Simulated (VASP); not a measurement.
# SnS2 (P-3m1) in VASP: notebook

Runs on SnS2. Level: PBEsol. Tasks: single point.

All numbers are computed with VASP 6.6.1; they aren't measurements. Logs are shortened: lines on timing, memory, paths and dates and some standing lists are left out, and cuts for length are marked.

### Step 1. The cell of the first run

It takes space group P-3m1 (No. 164, trigonal). The conventional cell has a = 3.639 Å, b = 3.639 Å, c = 5.868 Å, α = 90.00°, β = 90.00°, γ = 120.00°. Within 3.4 Å of Sn (site symmetry -3m) lie 6 S at 2.56 Å. S (site symmetry 3m) has 3 Sn at 2.56 Å within 3.4 Å.

### Step 2. Single point, PBEsol

File INCAR:

```
SYSTEM = SnS2
ALGO = Normal ; EDIFF = 1E-6
ENCUT = 500 ; GGA = PS
GGA_COMPAT = .False. ; ISIF = 2
ISMEAR = 0 ; LASPH = .True.
LCHARG = .False. ; LREAL = .False.
LWAVE = .False. ; NBANDS = 20
NELM = 120 ; PREC = Accurate
SIGMA = 0.01
```

File KPOINTS:

```
k-points
0
Gamma
  6 6 4
  0 0 0
```

File POSCAR:

```
SnS2
1.0
    3.6390000000      0.0000000000      0.0000000000
   -1.8195000000      3.1514664400      0.0000000000
    0.0000000000      0.0000000000      5.8680000000
Sn S
1 2
Direct
    0.0000000000      0.0000000000      0.0000000000
    0.3333333333      0.6666666667      0.2500000000
    0.6666666667      0.3333333333      0.7500000000
```

Potentials or basis: VASP PAW PBE potentials, release 64 (Sn_d, S).

Launch:

```bash
$ cat potpaw_PBE.64/Sn_d/POTCAR potpaw_PBE.64/S/POTCAR > POTCAR
$ mpirun -np 1 vasp_std > vasp.out
```

OUTCAR:

```text
SYSTEM = SnS2
   EDIFF = 1E-6
   ENCUT = 500
   GGA = PS
   ISIF = 2
   ISMEAR = 0
   LASPH = .True.
   LREAL = .False.
   NELM = 120
   PREC = Accurate

 ion  position               nearest neighbor table
   1  0.000  0.000  0.000-   2 2.56   3 2.56   3 2.56   2 2.56   3 2.56   2 2.56
   2  0.333  0.667  0.250-   1 2.56   1 2.56   1 2.56
   3  0.667  0.333  0.750-   1 2.56   1 2.56   1 2.56

  LATTYP: Found a hexagonal cell.
 ALAT       =     3.6390000000
 C/A-ratio  =     1.6125309151

  Lattice vectors:

 A1 = (   3.6390000000,   0.0000000000,   0.0000000000)
 A2 = (  -1.8195000000,   3.1514664400,   0.0000000000)
 A3 = (   0.0000000000,   0.0000000000,   5.8680000000)

Analysis of symmetry for initial positions (statically):
=====================================================================
 Subroutine PRICEL returns:
 Original cell was already a primitive cell.

 Routine SETGRP: Setting up the symmetry group for a
 hexagonal supercell.

 Subroutine GETGRP returns: Found 12 space group operations
 (whereof 12 operations were pure point group operations)
 out of a pool of 24 trial point group operations.

The static configuration has the point symmetry D_3d.

Analysis of symmetry for dynamics (positions and initial velocities):
=====================================================================
 Subroutine PRICEL returns:
 Original cell was already a primitive cell.

 Routine SETGRP: Setting up the symmetry group for a
 hexagonal supercell.

 Subroutine GETGRP returns: Found 12 space group operations
 (whereof 12 operations were pure point group operations)
 out of a pool of 24 trial point group operations.

The dynamic configuration has the point symmetry D_3d.

 Subroutine INISYM returns: Found 12 space group operations
 (whereof 12 operations are pure point group operations),
 and found     1 'primitive' translations

----------------------------------------------------------------------------------------

                                     Primitive cell

  volume of cell :      67.2953

  direct lattice vectors                    reciprocal lattice vectors
     3.639000000  0.000000000  0.000000000     0.274800769  0.158656298  0.000000000
    -1.819500000  3.151466440  0.000000000     0.000000000  0.317312597  0.000000000
     0.000000000  0.000000000  5.868000000     0.000000000  0.000000000  0.170415815

  length of vectors
     3.639000000  3.638999996  5.868000000     0.317312597  0.317312597  0.170415815

  position of ions in fractional coordinates (direct lattice)
     0.000000000  0.000000000  0.000000000
     0.333333333  0.666666667  0.250000000
     0.666666667  0.333333333  0.750000000

  ion indices of the primitive-cell ions
   primitive index   ion index
                 1           1
                 2           2
                 3           3

----------------------------------------------------------------------------------------

 KPOINTS: k-points

Automatic generation of k-mesh.
 Grid dimensions read from file:
 generate k-points for:    6    6    4

 Generating k-lattice:

  Cartesian coordinates                     Fractional coordinates (reciprocal lattice)
     0.045800128  0.026442716  0.000000000     0.166666667  0.000000000  0.000000000
     0.000000000  0.052885433  0.000000000     0.000000000  0.166666667  0.000000000
     0.000000000  0.000000000  0.042603954     0.000000000  0.000000000  0.250000000

  Length of vectors
     0.052885433  0.052885433  0.042603954

  Shift w.r.t. Gamma in fractional coordinates (k-lattice)
     0.000000000  0.000000000  0.000000000

 Subroutine IBZKPT returns following result:
 ===========================================

 Found     24 irreducible k-points:

 Following reciprocal coordinates:
            Coordinates               Weight
  0.000000  0.000000  0.000000      1.000000
  0.166667 -0.000000  0.000000      6.000000
  0.333333 -0.000000  0.000000      6.000000
  0.500000 -0.000000  0.000000      3.000000
  0.166667  0.166667  0.000000      6.000000
  0.333333  0.166667  0.000000     12.000000
[... 16 lines left out ...]
  0.333333  0.166667  0.500000     12.000000
  0.333333  0.333333  0.500000      2.000000
   k-points           NKPTS =     24   k-points in BZ     NKDIM =     24   number of bands    NBANDS=     20
   number of dos      NEDOS =    301   number of ions     NIONS =      3
   total plane-waves  NPLWV =  37632
   dimension x,y,z NGX =    28 NGY =   28 NGZ =   48
   dimension x,y,z NGXF=    56 NGYF=   56 NGZF=   96
   ions per type =               1   2
   NGX,Y,Z   is equivalent  to a cutoff of  12.79, 12.79, 13.60 a.u.
   NGXF,Y,Z  is equivalent  to a cutoff of  25.58, 25.58, 27.20 a.u.
 SYSTEM =  SnS2
   PREC   = accura    normal or accurate (medium, high low for compatibility)
   ISTART =      0    job   : 0-new  1-cont  2-samecut
   ICHARG =      2    charge: 1-file 2-atom 10-const
   ISPIN  =      1    spin polarized calculation?
   LNONCOLLINEAR =      F non collinear calculations
   LSORBIT =      F    spin-orbit coupling
   LASPH  =      T    aspherical Exc in radial PAW
   ENCUT  =  500.0 eV  36.75 Ry    6.06 a.u.   6.63  6.63 10.70*2*pi/ulx,y,z
   NELM   =    120;   NELMIN=  2; NELMDL= -5     # of ELM steps
   EDIFF  = 0.1E-05   stopping-criterion for ELM
   LREAL  =      F    real-space projection
   EDIFFG = 0.1E-04   stopping-criterion for IOM
   NSW    =      0    number of steps for IOM
   IBRION =     -1    ionic relax: 0-MD 1-quasi-New 2-CG
   NFREE  =      0    steps in history (QN), initial steepest desc. (CG)
   ISIF   =      2    stress and relaxation
   ISYM   =      2    0-nonsym 1-usesym 2-fastsym
   POTIM  = 0.5000    time-step for ionic-motion
   TEBEG  =    0.0;   TEEND  =   0.0 temperature during run
   PSTRESS=    0.0 pullay stress
   NELECT =      26.0000    total number of electrons
   NUPDOWN=      -1.0000    fix difference up-down
   EMIN   =  10.00;   EMAX   =-10.00  energy-range for DOS
   EFERMI =   0.00;   METHOD = LEGACY
   ISMEAR =     0;   SIGMA  =   0.01  broadening in eV -4-tet -1-fermi 0-gaus
   EFERMI_NEDOS =   21; number of points for ismear=-14 and -15
   IALGO  =     38    algorithm
   IMIX   =      4    mixing-type and parameters
     AMIX     =   0.40;   BMIX     =  1.00
     AMIX_MAG =   1.60;   BMIX_MAG =  1.00
  volume/ion in A,a.u.               =      22.43       151.38
  Fermi-wavevector in a.u.,A,eV,Ry     =   1.192352  2.253218 19.343434  1.421702
  Thomas-Fermi vector in A             =   2.328392
   LORBIT       =      0    0 simple, 1 ext, 2 COOP (PROOUT), +10 PAW based schemes
   GGA     = PS    functional components
   LHFCALC =     F    Hartree Fock is set to
   AEXX    =    0.0000 exact exchange contribution
   IVDW    =     0    specifies the selected vdW correction
   LEPSILON=     F    determine dielectric tensor
   LRPA    =     F    only Hartree local field effects (RPA)
 non-spin polarized calculation
 Gauss-broadening in eV      SIGMA  =   0.01
  energy-cutoff  :      500.00
  volume of cell :       67.30
 maximum number of plane-waves:      1737
 NGX is ok and might be reduce to    28

 number of electron      26.0000007 magnetization

 Free energy of the ion-electron system (eV)
  ---------------------------------------------------
  ext. energy  EPLUGINS =         0.00000000
  ---------------------------------------------------
  free energy    TOTEN  =       -14.25947395 eV

  energy without entropy =      -14.25947395  energy(sigma->0) =      -14.25947395

 E-fermi :   4.7729     XC(G=0):  -9.8589

 val. band max:        4.7312185898   @ k =   0.0000   0.0000   0.0000
 cond. band min:       6.1192992332   @ k =   0.5000  -0.0000   0.2500
 fundamental gap:      1.3880806434
 Fermi energy:         4.7729485280

 k-point     1 :       0.0000    0.0000    0.0000
  band No.  band energies     occupation
      1     -16.1287      2.00000
      2     -16.1287      2.00000
      3     -16.0845      2.00000
      4     -16.0544      2.00000
      5     -16.0544      2.00000
      6      -9.1641      2.00000
[... 12 lines left out ...]
     19      14.2211      0.00000
     20      14.2211      0.00000

 k-point     2 :       0.1667   -0.0000    0.0000
  band No.  band energies     occupation
      1     -16.1475      2.00000
      2     -16.1133      2.00000
      3     -16.0733      2.00000
      4     -16.0628      2.00000
      5     -16.0520      2.00000
      6      -8.8489      2.00000
[... 12 lines left out ...]
     19      13.5911      0.00000
     20      14.4817      0.00000

 k-point     3 :       0.3333   -0.0000    0.0000
  band No.  band energies     occupation
      1     -16.1909      2.00000
      2     -16.0965      2.00000
      3     -16.0870      2.00000
      4     -16.0376      2.00000
      5     -16.0329      2.00000
      6      -7.9848      2.00000
[... 12 lines left out ...]
     19      13.9814      0.00000
     20      15.0661      0.00000

 k-point     4 :       0.5000   -0.0000    0.0000
  band No.  band energies     occupation
      1     -16.2137      2.00000
      2     -16.0954      2.00000
      3     -16.0948      2.00000
      4     -16.0225      2.00000
      5     -16.0164      2.00000
      6      -7.1860      2.00000
[... 12 lines left out ...]
     19      15.0421      0.00000
     20      15.6856      0.00000

 k-point     5 :       0.1667    0.1667    0.0000
  band No.  band energies     occupation
      1     -16.1687      2.00000
      2     -16.1097      2.00000
      3     -16.0738      2.00000
      4     -16.0605      2.00000
      5     -16.0337      2.00000
      6      -8.2520      2.00000
[... 12 lines left out ...]
     19      12.2329      0.00000
     20      15.3945      0.00000

 k-point     6 :       0.3333    0.1667    0.0000
  band No.  band energies     occupation
      1     -16.1902      2.00000
      2     -16.1130      2.00000
      3     -16.0811      2.00000
      4     -16.0392      2.00000
      5     -16.0205      2.00000
      6      -7.2892      2.00000
[... 12 lines left out ...]
     19      13.6324      0.00000
     20      15.1827      0.00000

 k-point     7 :       0.3333    0.3333    0.0000
  band No.  band energies     occupation
      1     -16.1542      2.00000
      2     -16.1542      2.00000
      3     -16.0533      2.00000
      4     -16.0533      2.00000
      5     -16.0293      2.00000
      6      -6.6005      2.00000
[... 12 lines left out ...]
     19      13.5910      0.00000
     20      13.5910      0.00000
[... 277 lines left out ...]
 k-point    20 :       0.3333   -0.0000    0.5000
  band No.  band energies     occupation
      1     -16.1912      2.00000
      2     -16.0965      2.00000
      3     -16.0871      2.00000
      4     -16.0374      2.00000
      5     -16.0329      2.00000
      6      -7.8295      2.00000
[... 12 lines left out ...]
     19      14.7741      0.00000
     20      15.1841      0.00000

 k-point    21 :       0.5000   -0.0000    0.5000
  band No.  band energies     occupation
      1     -16.2140      2.00000
      2     -16.0955      2.00000
      3     -16.0948      2.00000
      4     -16.0222      2.00000
      5     -16.0164      2.00000
      6      -7.0805      2.00000
[... 12 lines left out ...]
     19      15.3198      0.00000
     20      16.2461      0.00000

 k-point    22 :       0.1667    0.1667    0.5000
  band No.  band energies     occupation
      1     -16.1689      2.00000
      2     -16.1097      2.00000
      3     -16.0739      2.00000
      4     -16.0604      2.00000
      5     -16.0336      2.00000
      6      -8.0885      2.00000
[... 12 lines left out ...]
     19      13.3118      0.00000
     20      14.3515      0.00000

 k-point    23 :       0.3333    0.1667    0.5000
  band No.  band energies     occupation
      1     -16.1905      2.00000
      2     -16.1131      2.00000
      3     -16.0812      2.00000
      4     -16.0391      2.00000
      5     -16.0203      2.00000
      6      -7.1710      2.00000
[... 12 lines left out ...]
     19      13.8281      0.00000
     20      14.8916      0.00000

 k-point    24 :       0.3333    0.3333    0.5000
  band No.  band energies     occupation
      1     -16.1544      2.00000
      2     -16.1544      2.00000
      3     -16.0533      2.00000
      4     -16.0533      2.00000
      5     -16.0291      2.00000
      6      -6.5797      2.00000
[... 12 lines left out ...]
     19      14.2690      0.00000
     20      14.2828      0.00000

------------------------ aborting loop because EDIFF is reached ----------------------------------------

  FORCE on cell =-STRESS in cart. coord.  units (eV):
  Direction    XX          YY          ZZ          XY          YZ          ZX
  --------------------------------------------------------------------------------------
  -------------------------------------------------------------------------------------
  Total        0.4587473      0.4587473      0.4875130      0.0000000      0.0000000      0.0000000
  in kB       10.9219262     10.9219261     11.6067858      0.0000000      0.0000000      0.0000000
  external PRESSURE =      11.1502127 kB  Pullay stress =       0.0000000 kB

 VOLUME and BASIS-vectors are now :
 -----------------------------------------------------------------------------
  energy-cutoff  :      500.00
  volume of cell :       67.30
      direct lattice vectors                 reciprocal lattice vectors
     3.639000000  0.000000000  0.000000000     0.274800769  0.158656298  0.000000000
    -1.819500000  3.151466440  0.000000000     0.000000000  0.317312597  0.000000000
     0.000000000  0.000000000  5.868000000     0.000000000  0.000000000  0.170415815

 POSITION                                       TOTAL-FORCE (eV/Angst)
 -----------------------------------------------------------------------------------
      0.00000      0.00000      0.00000         0.000000      0.000000      0.000000
     -0.00000      2.10098      1.46700         0.000000      0.000000      0.093438
      1.81950      1.05049      4.40100        -0.000000     -0.000000     -0.093438
 -----------------------------------------------------------------------------------
    total drift:                               -0.000000     -0.000000     -0.000000

  FREE ENERGIE OF THE ION-ELECTRON SYSTEM (eV)
  ---------------------------------------------------
  free  energy   TOTEN  =       -14.2594739467 eV

  energy  without entropy=      -14.2594739467  energy(sigma->0) =      -14.25947395
```

Run time: 46 s. Hardware: 1 thread of Intel Xeon 8259CL, shared host; peak memory 0.19 GiB.

Results:

- Free energy: -14.2595 eV
- Pressure: 1.1 GPa
- Largest force: 0.093 eV/Å
- Band gap on the k mesh: 1.39 eV (least direct gap 1.86 eV)

Forces in eV/Å, atoms in the order of the input:
```
Sn   0.000  0.000  0.000
S    0.000  0.000  0.093
S    0.000  0.000 -0.093
```

Caveat: the PAW data sets were made with another functional, which shifts forces and pressure a little; spin-orbit coupling is left out, which moves the levels of the heavy elements; this functional lacks dispersion, which binds layers or chains, so the pressure and a relaxed spacing across them are unreliable. A k mesh can miss the band edges.

[end of part 1 of 2]
